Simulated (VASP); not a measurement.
Here is a VASP 6.6.1 calculation.

INCAR

```
SYSTEM = CaF2
ALGO = Normal
EDIFF = 1E-6
ENCUT = 600
GGA = CA
GGA_COMPAT = .FALSE.
ISIF = 2
ISMEAR = -1
LASPH = .TRUE.
LCHARG = .TRUE.
LELF = .TRUE.
LREAL = .FALSE.
LVHAR = .TRUE.
LWAVE = .FALSE.
NBANDS = 19
NELM = 120
PREC = Accurate
SIGMA = 0.05
```

The input KPOINTS:

```
k-points
0
G
  8 8 8
  0 0 0
```

POSCAR

```
CaF2
1.0
    0.0000000000      2.7126705887      2.7126705887
    2.7126705887      0.0000000000      2.7126705887
    2.7126705887      2.7126705887      0.0000000000
Ca F
1 2
Direct
    0.0000000000      0.0000000000      0.0000000000
    0.7500000000      0.7500000000      0.7500000000
    0.2500000000      0.2500000000      0.2500000000
```

Potentials or basis: VASP PAW LDA potentials, release 64 (Ca_sv, F).

Launch:

```bash
$ cat potpaw_LDA.64/Ca_sv/POTCAR potpaw_LDA.64/F/POTCAR > POTCAR
$ mpirun -np 1 vasp_std > vasp.out
```

**Question.** What does it give for the pressure?

**Answer.** -4.6 GPa.

**Question.** What does it give for the band gap on the k mesh?

**Answer.** 7.02 eV (least direct gap 7.29 eV).

Caveat: the cell stands under tension. A k mesh can miss the band edges.

The LDA single point behind this (3 atoms in its input) took 38 s of wall time on one MPI rank of Intel Xeon 8259CL. The host was shared with other jobs.
